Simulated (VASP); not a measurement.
Wanted: the native input for a VASP 6.6.1 run.

| Property | Result |
| --- | --- |
| Task | single point |
| Functional | PBE |
| Dispersion | D3(BJ) |
| Potentials or basis | VASP PAW PBE potentials, release 64 (Ta_pv, N) |
| Cutoff | 520 eV |
| k mesh | 12 × 12 × 1 |
| Occupations | gaussian, width 0.05 eV |
| Spin | no spin polarisation |
| Dipole correction | yes |
| Further INCAR settings | ALGO = Normal; EDIFF = 1e-06; NBANDS = 20; NELMDL = -8 |

The structure of Ta2N lies in POSCAR:

```
Ta2N
1.0
    3.1808000000      0.0000000000      0.0000000000
   -1.5904000000      2.7546536000      0.0000000000
    0.0000000000      0.0000000000     22.5652321797
Ta N
2 1
Direct
    0.3333333300      0.6666666700      0.5568403675
    0.6666666700      0.3333333300      0.4431596325
    0.0000000000      0.0000000000      0.5000000000
```

The input as run:

INCAR

```
PREC = Accurate
ENCUT = 520
EDIFF = 1E-6
ISMEAR = 0
SIGMA = 0.05
LREAL = False
LASPH = True
NELM = 120
ALGO = Normal
ISIF = 2
LWAVE = False
LCHARG = False
LDIPOL = True
IDIPOL = 3
DIPOL = 0.5 0.5 0.500
GGA = PE
IVDW = 12
NBANDS = 20
GGA_COMPAT = False
NELMDL = -8
```

KPOINTS

```
regular mesh
0
Gamma
  12 12 1
```

Potentials or basis: VASP PAW PBE potentials, release 64 (Ta_pv, N).

Command:

```console
$ cat potpaw_PBE.64/Ta_pv/POTCAR potpaw_PBE.64/N/POTCAR > POTCAR
$ mpirun -np 1 vasp_std > vasp.out
```

It gave:

* Largest force: 2.372 eV/Å
* Band gap on the k mesh: zero (an odd number of electrons rules out a gap without spin polarisation)
* Dispersion energy per atom: -0.262 eV

Caveat: spin-orbit coupling is left out, which moves the levels of the heavy elements.

Wall time 2.2 min on 1 thread of Intel Xeon 8481C (shared host), peak memory 0.33 GiB.
